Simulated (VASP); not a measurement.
# GaP (sol2) (Imm2) in VASP: relaxation of the atoms with PBEsol

Aim: the relaxation of the atoms of GaP (sol2) with PBEsol.

Everything below comes from runs of VASP 6.6.1. Logs are shortened: lines on timing, memory, paths and dates and some standing lists are left out, and cuts for length are marked.

### 1 The cell of the first run

Symmetry: Imm2, No. 44, orthorhombic system. Conventional cell: a = 3.843 Å, b = 3.884 Å, c = 5.421 Å, α = 90.00°, β = 90.00°, γ = 90.00°. Ga (site symmetry mm2) has 4 P at 2.36 Å within 3.1 Å. P (site symmetry mm2) has 4 Ga at 2.36 Å within 3.1 Å.

### 2 Relaxation of the atoms, PBEsol (strained cell)

The input, INCAR:

```
SYSTEM = GaP
PREC     = Accurate       ! precision mode
ENCUT    = 450            ! plane-wave cutoff, eV
EDIFF    = 1E-7           ! SCF threshold, eV
ISMEAR   = 0              ! smearing method
SIGMA    = 0.02           ! smearing width, eV
LREAL    = .FALSE.        ! projectors in reciprocal space
LASPH    = .TRUE.         ! aspherical terms in the spheres
NELM     = 120            ! most SCF steps
ALGO     = Normal         ! electronic algorithm
ISIF     = 2              ! what is computed and relaxed
LWAVE    = .FALSE.        ! write WAVECAR
LCHARG   = .FALSE.        ! write CHGCAR
GGA      = PS             ! functional
IBRION   = 2              ! ionic algorithm
NSW      = 60             ! ionic steps
EDIFFG   = -0.002         ! ionic threshold
GGA_COMPAT= .FALSE.      
NELMIN   = 4
```

The input, KPOINTS:

```
regular mesh
0
G
  8 8 8
  0 0 0
```

The input, POSCAR:

```
GaP
1.0
    0.0145922380      2.7320392767      2.7105803236
    2.7320392767      0.0145922380      2.7105803236
    2.7466315147      2.7466315147      0.0000000000
Ga P
1 1
Direct
    0.0008711146      0.0008711146     -0.0008711146
    0.2491288854      0.2491288854      0.2508711146
```

Potentials or basis: VASP PAW PBE potentials, release 64 (Ga_d, P).

Command:

```
$ cat potpaw_PBE.64/Ga_d/POTCAR potpaw_PBE.64/P/POTCAR > POTCAR
$ mpirun -np 1 vasp_std > vasp.out
```

OUTCAR:

```text
SYSTEM = GaP
   PREC = Accurate
   ENCUT = 450
   EDIFF = 1E-7
   ISMEAR = 0
   LREAL = .FALSE.
   LASPH = .TRUE.
   NELM = 120
   ISIF = 2
   GGA = PS
   IBRION = 2
   NSW = 60
   EDIFFG = -0.002
   NELMIN = 4

 ion  position               nearest neighbor table
   1  0.001  0.001  0.999-   2 2.36   2 2.36   2 2.36   2 2.36
   2  0.249  0.249  0.251-   1 2.36   1 2.36   1 2.36   1 2.36

  LATTYP: Found a body centered orthorhombic cell.
 ALAT       =     3.8430504572
 B/A-ratio  =     1.0107396669
 C/A-ratio  =     1.4106399871

  Lattice vectors:

 A1 = (   2.7320392767,   0.0145922380,  -2.7105803236)
 A2 = (  -2.7320392767,  -0.0145922380,  -2.7105803236)
 A3 = (   0.0145922380,   2.7320392767,   2.7105803236)

Analysis of symmetry for initial positions (statically):
=====================================================================
 Subroutine PRICEL returns:
 Original cell was already a primitive cell.

 Routine SETGRP: Setting up the symmetry group for a
 body centered orthorhombic supercell.

 Subroutine GETGRP returns: Found  4 space group operations
 (whereof  4 operations were pure point group operations)
 out of a pool of  8 trial point group operations.

The static configuration has the point symmetry C_2v.

Analysis of symmetry for dynamics (positions and initial velocities):
=====================================================================
 Subroutine PRICEL returns:
 Original cell was already a primitive cell.

 Routine SETGRP: Setting up the symmetry group for a
 body centered orthorhombic supercell.

 Subroutine GETGRP returns: Found  4 space group operations
 (whereof  4 operations were pure point group operations)
 out of a pool of  8 trial point group operations.

The dynamic configuration has the point symmetry C_2v.

 Subroutine INISYM returns: Found  4 space group operations
 (whereof  4 operations are pure point group operations),
 and found     1 'primitive' translations

----------------------------------------------------------------------------------------

                                     Primitive cell

  volume of cell :      40.4626

  direct lattice vectors                    reciprocal lattice vectors
     0.014592238  2.732039277  2.710580324    -0.183996226  0.183996226  0.184462344
     2.732039277  0.014592238  2.710580324     0.183996226 -0.183996226  0.184462344
     2.746631515  2.746631515  0.000000000     0.182041165  0.182041165 -0.184462344

  length of vectors
     3.848570804  3.848570804  3.884323539     0.318960152  0.318960152  0.316708585

  position of ions in fractional coordinates (direct lattice)
     0.000871115  0.000871115  0.999128885
     0.249128885  0.249128885  0.250871115

  ion indices of the primitive-cell ions
   primitive index   ion index
                 1           1
                 2           2

----------------------------------------------------------------------------------------

 KPOINTS: regular mesh

Automatic generation of k-mesh.
 Grid dimensions read from file:
 generate k-points for:    8    8    8

 Generating k-lattice:

  Cartesian coordinates                     Fractional coordinates (reciprocal lattice)
    -0.022999528  0.022999528  0.023057793     0.125000000  0.000000000  0.000000000
     0.022999528 -0.022999528  0.023057793     0.000000000  0.125000000  0.000000000
     0.022755146  0.022755146 -0.023057793     0.000000000  0.000000000  0.125000000

  Length of vectors
     0.039870019  0.039870019  0.039588573

  Shift w.r.t. Gamma in fractional coordinates (k-lattice)
     0.000000000  0.000000000  0.000000000

 Subroutine IBZKPT returns following result:
 ===========================================

[... 54 lines left out ...]
   ISYM   =      2    0-nonsym 1-usesym 2-fastsym
   POTIM  = 0.5000    time-step for ionic-motion
   TEBEG  =    0.0;   TEEND  =   0.0 temperature during run
   PSTRESS=    0.0 pullay stress
   NELECT =      18.0000    total number of electrons
   NUPDOWN=      -1.0000    fix difference up-down
   EMIN   =  10.00;   EMAX   =-10.00  energy-range for DOS
   EFERMI =   0.00;   METHOD = LEGACY
   ISMEAR =     0;   SIGMA  =   0.02  broadening in eV -4-tet -1-fermi 0-gaus
   EFERMI_NEDOS =   21; number of points for ismear=-14 and -15
   IALGO  =     38    algorithm
   IMIX   =      4    mixing-type and parameters
     AMIX     =   0.40;   BMIX     =  1.00
     AMIX_MAG =   1.60;   BMIX_MAG =  1.00
  volume/ion in A,a.u.               =      20.23       136.53
  Fermi-wavevector in a.u.,A,eV,Ry     =   1.249725  2.361638 21.249746  1.561812
  Thomas-Fermi vector in A             =   2.383752
   LORBIT       =      0    0 simple, 1 ext, 2 COOP (PROOUT), +10 PAW based schemes
   GGA     = PS    functional components
   LHFCALC =     F    Hartree Fock is set to
   AEXX    =    0.0000 exact exchange contribution
   IVDW    =     0    specifies the selected vdW correction
   LEPSILON=     F    determine dielectric tensor
   LRPA    =     F    only Hartree local field effects (RPA)
 conjugate gradient relaxation of ions
 non-spin polarized calculation
 Gauss-broadening in eV      SIGMA  =   0.02
  energy-cutoff  :      450.00
  volume of cell :       40.46
 maximum number of plane-waves:       899
   NGX = 13   NGY = 13   NGZ = 13

--------------------------------------- Ionic step        1  -------------------------------------------

 number of electron      18.0000014 magnetization

 Free energy of the ion-electron system (eV)
  ---------------------------------------------------
  ext. energy  EPLUGINS =         0.00000000
  ---------------------------------------------------
  free energy    TOTEN  =        -9.91870799 eV

  energy without entropy =       -9.91870799  energy(sigma->0) =       -9.91870799

------------------------ aborting loop because EDIFF is reached ----------------------------------------

  FORCE on cell =-STRESS in cart. coord.  units (eV):
  Direction    XX          YY          ZZ          XY          YZ          ZX
  --------------------------------------------------------------------------------------
  -------------------------------------------------------------------------------------
  Total       -0.2145477     -0.2145477     -0.0694672     -0.1692776      0.0000000      0.0000000
  in kB       -8.4953394     -8.4953394     -2.7506586     -6.7027993      0.0000000      0.0000000
  external PRESSURE =      -6.5804458 kB  Pullay stress =       0.0000000 kB

 VOLUME and BASIS-vectors are now :
 -----------------------------------------------------------------------------
  energy-cutoff  :      450.00
  volume of cell :       40.46
      direct lattice vectors                 reciprocal lattice vectors
     0.014592238  2.732039277  2.710580324    -0.183996226  0.183996226  0.184462344
     2.732039277  0.014592238  2.710580324     0.183996226 -0.183996226  0.184462344
     2.746631515  2.746631515  0.000000000     0.182041165  0.182041165 -0.184462344

 POSITION                                       TOTAL-FORCE (eV/Angst)
 -----------------------------------------------------------------------------------
      2.74663      2.74663      0.00472         0.000000      0.000000     -0.014213
      1.37332      1.37332      1.35057        -0.000000     -0.000000      0.014213
 -----------------------------------------------------------------------------------
    total drift:                                0.000001      0.000001     -0.000318

  FREE ENERGIE OF THE ION-ELECTRON SYSTEM (eV)
  ---------------------------------------------------
  free  energy   TOTEN  =        -9.9187079922 eV

  energy  without entropy=       -9.9187079922  energy(sigma->0) =       -9.91870799

--------------------------------------- Ionic step        2  -------------------------------------------

 number of electron      18.0000014 magnetization

 Free energy of the ion-electron system (eV)
  ---------------------------------------------------
  ext. energy  EPLUGINS =         0.00000000
  ---------------------------------------------------
  free energy    TOTEN  =        -9.91871825 eV

  energy without entropy =       -9.91871825  energy(sigma->0) =       -9.91871825

 E-fermi :   4.7567     XC(G=0): -10.0233

 val. band max:        4.6014098354   @ k =   0.0000   0.0000   0.0000
 cond. band min:       6.0188873638   @ k =   0.5000   0.5000   0.0000
 fundamental gap:      1.4174775284
 Fermi energy:         4.7567176090

 k-point     1 :       0.0000    0.0000    0.0000
  band No.  band energies     occupation
      1      -9.9700      2.00000
      2      -9.9694      2.00000
      3      -9.9674      2.00000
      4      -9.8686      2.00000
      5      -9.8675      2.00000
      6      -7.9540      2.00000
      7       4.5186      2.00000
      8       4.5997      2.00000
      9       4.6014      2.00000
     10       6.3221      0.00000
     11       8.3443      0.00000
     12       8.3942      0.00000
     13       8.4687      0.00000
[... 354 lines left out ...]
  band No.  band energies     occupation
      1     -10.0167      2.00000
      2      -9.9509      2.00000
      3      -9.9482      2.00000
      4      -9.8751      2.00000
      5      -9.8621      2.00000
      6      -7.2251      2.00000
      7       1.2797      2.00000
      8       3.3991      2.00000
      9       3.4652      2.00000
     10       7.4320      0.00000
     11       8.3577      0.00000
     12      10.0942      0.00000
     13      10.1741      0.00000

 [... further k-points ...]
[... 5 lines left out ...]
  --------------------------------------------------------------------------------------
  -------------------------------------------------------------------------------------
  Total       -0.2143904     -0.2143904     -0.0691218     -0.1793481      0.0000000      0.0000000
  in kB       -8.4891088     -8.4891088     -2.7369822     -7.1015563      0.0000000      0.0000000
  external PRESSURE =      -6.5717333 kB  Pullay stress =       0.0000000 kB

 VOLUME and BASIS-vectors are now :
 -----------------------------------------------------------------------------
  energy-cutoff  :      450.00
  volume of cell :       40.46
      direct lattice vectors                 reciprocal lattice vectors
     0.014592238  2.732039277  2.710580324    -0.183996226  0.183996226  0.184462344
     2.732039277  0.014592238  2.710580324     0.183996226 -0.183996226  0.184462344
     2.746631515  2.746631515  0.000000000     0.182041165  0.182041165 -0.184462344

 POSITION                                       TOTAL-FORCE (eV/Angst)
 -----------------------------------------------------------------------------------
      2.74663      2.74663      0.00404         0.000000      0.000000     -0.000836
      1.37332      1.37332      1.35125        -0.000000     -0.000000      0.000836
 -----------------------------------------------------------------------------------
    total drift:                                0.000001      0.000001     -0.000328

  FREE ENERGIE OF THE ION-ELECTRON SYSTEM (eV)
  ---------------------------------------------------
  free  energy   TOTEN  =        -9.9187182539 eV

  energy  without entropy=       -9.9187182539  energy(sigma->0) =       -9.91871825

 reached required accuracy - stopping structural energy minimisation
```

It took 83 s on 1 thread of AMD EPYC 7R13, shared host; peak memory 0.15 GiB.

What came out:

| Property | Result |
| --- | --- |
| Free energy | -9.9187 eV |
| Energy gained by relaxing | 0.0 meV/atom |
| Ionic steps | 2 |
| Pressure after relaxing | -0.7 GPa |
| Band gap on the k mesh | 1.42 eV, indirect (least direct gap 1.72 eV) |

Final structure:
```
Ga P
1.0
     0.01459    2.73204    2.71058
     2.73204    0.01459    2.71058
     2.74663    2.74663    0.00000
Ga P
1 1
Direct
  0.00074 0.00074 0.99926
  0.24926 0.24926 0.25074
```

Levels at points of the mesh, in eV from the valence-band top:
```
           k point  band 5  band 6  band 7  band 8  band 9  band 10  band 11  band 12  band 13
(0.00, 0.00, 0.00)  -14.47  -12.56   -0.08    0.00    0.00     1.72     3.74     3.79     3.87
(0.50, 0.00, 0.00)  -14.46  -10.44   -6.72   -1.23   -1.14     1.50     4.55     4.65     8.04
(0.50, 0.50, 0.00)  -14.45   -9.53   -6.80   -2.84   -2.71     1.42     1.67    10.50    10.55
(0.00, 0.00, 0.50)  -14.46  -10.49   -6.74   -1.15   -1.12     1.61     4.64     4.66     8.09
(0.50, 0.00, 0.50)  -14.45   -9.56   -6.86   -2.73   -2.72     1.51     1.71    10.50    10.52
```

Caveat: the cell differs from its parent crystal (strained cell); the PAW data sets were made with another functional, which shifts forces and pressure a little.
